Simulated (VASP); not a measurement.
Write the native input for VASP 6.6.1 that does the following.

```
Task                   : single point
Functional             : PBE
Dispersion             : D3(BJ)
Potentials or basis    : VASP PAW PBE potentials, release 64 (Sn_d, O)
Cutoff                 : 520 eV
k mesh                 : 9 × 9 × 1
Occupations            : gaussian, width 0.02 eV
Spin                   : no spin polarisation
Dipole correction      : yes
Further INCAR settings : ALGO = Normal; EDIFF = 1e-06; NBANDS = 20; NELMDL = -8
```

The structure of SnO2 lies in POSCAR:

```
SnO2
1.0
    3.0440000000      0.0000000000      0.0000000000
   -1.5220000000      2.6361813291      0.0000000000
    0.0000000000      0.0000000000     32.0000000000
Sn O
1 2
Direct
    0.0000000000      0.0000000000      0.5000000000
    0.3333333333      0.6666666667      0.5317343750
    0.6666666667      0.3333333333      0.4682656250
```

One way to write it, as run:

INCAR

```
SYSTEM = SnO2
  PREC = Accurate
  ENCUT = 520
  EDIFF = 1E-6
  ISMEAR = 0
  SIGMA = 0.02
  LREAL = .False.
  LASPH = .True.
  NELM = 120
  ALGO = Normal
  ISIF = 2
  LWAVE = .False.
  LCHARG = .False.
  LDIPOL = .True.
  IDIPOL = 3
  DIPOL = 0.5 0.5 0.500
  GGA = PE
  IVDW = 12
  NBANDS = 20
  GGA_COMPAT = .False.
  NELMDL = -8
```

KPOINTS

```
regular mesh
0
Gamma
  9 9 1
  0 0 0
```

Potentials or basis: VASP PAW PBE potentials, release 64 (Sn_d, O).

Launch:

```sh
$ cat potpaw_PBE.64/Sn_d/POTCAR potpaw_PBE.64/O/POTCAR > POTCAR
$ mpirun -np 1 vasp_std > vasp.out
```

It gave:

The largest force is 1.468 eV/Å and the band gap on the k mesh is 3.79 eV (least direct gap 4.22 eV). The dispersion energy per atom is -0.132 eV.

Caveat: spin-orbit coupling is left out, which moves the levels of the heavy elements.

Run time: 110 s on 1 thread of Intel Xeon 8481C, with other jobs on the host, peak memory 0.4 GiB.
